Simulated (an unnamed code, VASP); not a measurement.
# ZrSi2: VASP beside the unnamed code

INCAR

```
PREC = Accurate
ENCUT = 520
EDIFF = 1E-6
ISMEAR = 0
SIGMA = 0.15
LREAL = False
LASPH = True
NELM = 100
ALGO = Normal
ISIF = 2
LWAVE = False
LCHARG = False
GGA = PS
NBANDS = 29
```

KPOINTS

```
regular mesh
0
Gamma
  14 14 14
```

File POSCAR:

```
ZrSi2
1.0
    1.8371292758     -7.2829450158      0.0000000000
    1.8371292758      7.2829450158      0.0000000000
    0.0000000000      0.0000000000      3.6567655760
Zr Si
2 4
Direct
    0.8952826021      0.1047173979      0.7500000000
    0.1047173979      0.8952826021      0.2500000000
    0.5539585034      0.4460414966      0.7500000000
    0.4460414966      0.5539585034      0.2500000000
    0.2502317899      0.7497682101      0.7500000000
    0.7497682101      0.2502317899      0.2500000000
```

Input for the unnamed code:

```yaml
crystal:
  lattice:
    - [1.8371292758, -7.2829450158, 0.0]
    - [1.8371292758, 7.2829450158, 0.0]
    - [0.0, 0.0, 3.656765576]
  atoms:
    - { symbol: Zr, position: [0.8952826021, 0.1047173979, 0.75] }
    - { symbol: Zr, position: [0.1047173979, 0.8952826021, 0.25] }
    - { symbol: Si, position: [0.5539585034, 0.4460414966, 0.75] }
    - { symbol: Si, position: [0.4460414966, 0.5539585034, 0.25] }
    - { symbol: Si, position: [0.2502317899, 0.7497682101, 0.75] }
    - { symbol: Si, position: [0.7497682101, 0.2502317899, 0.25] }
basis:
  ecutwfc: 420
kpoints:
  mp_grid: { grid: [14, 14, 14] }
hamiltonian:
  xc: pbesol
scf:
  occupations: { method: gaussian, width: 0.15 }
output:
  forces: true
  stress: true
  eigenvalues: true
  write_density: true
  write_potential: true
  elf: true
  volumetric_format: npy
```

Alike in both runs: task single point; functional PBEsol; k mesh 14 × 14 × 14; occupations gaussian, width 0.15 eV; no spin polarisation.

|  | VASP | unnamed code |
| --- | --- | --- |
| version | VASP 6.6.1 | unnamed code |
| potentials or method | VASP PAW PBE potentials, release 64 (Zr_sv, Si) | scalar-relativistic, plane waves, PAW |
| plane-wave cutoff (eV) | 520 | 420 |
| valence electrons in the cell | 40 | 40 |

|  | VASP | unnamed code | unnamed code less VASP |
| --- | --- | --- | --- |
| gap on the k mesh at the Fermi level (eV) | none | none | - |
| pressure (GPa) | 0.2 | 0.0 | -0.19 |
| rms of the force components (eV/Å) | 0.004 | 0.005 | +0.0010 |

VASP's potentials were made for PBE, not for PBEsol. Atom by atom the forces differ by 0.001 eV/Å (rms over components). A gap of «none» marks a metal or a gap that the smearing closes. With one functional, cell and mesh, what is left measures potentials, basis and numerics.

Run times:

|  | VASP | unnamed code |
| --- | --- | --- |
| wall time | not given | 68 s |
| run on | 1 core | 1 thread |
| processor | AMD EPYC 9R45 (Zen 5) | Intel Xeon at 2.7 GHz |
| launch command | `mpirun -np 1 vasp_std > vasp.out` | `dft run input.yaml --threads 1 --pin off --max-ram 2560MiB --backend cpu --events-out ev --progress --plain --runs-dir out` |

Each run was timed once on a shared host, so it is rough. A run may also have computed things that aren't shown. The unnamed code was a development build.
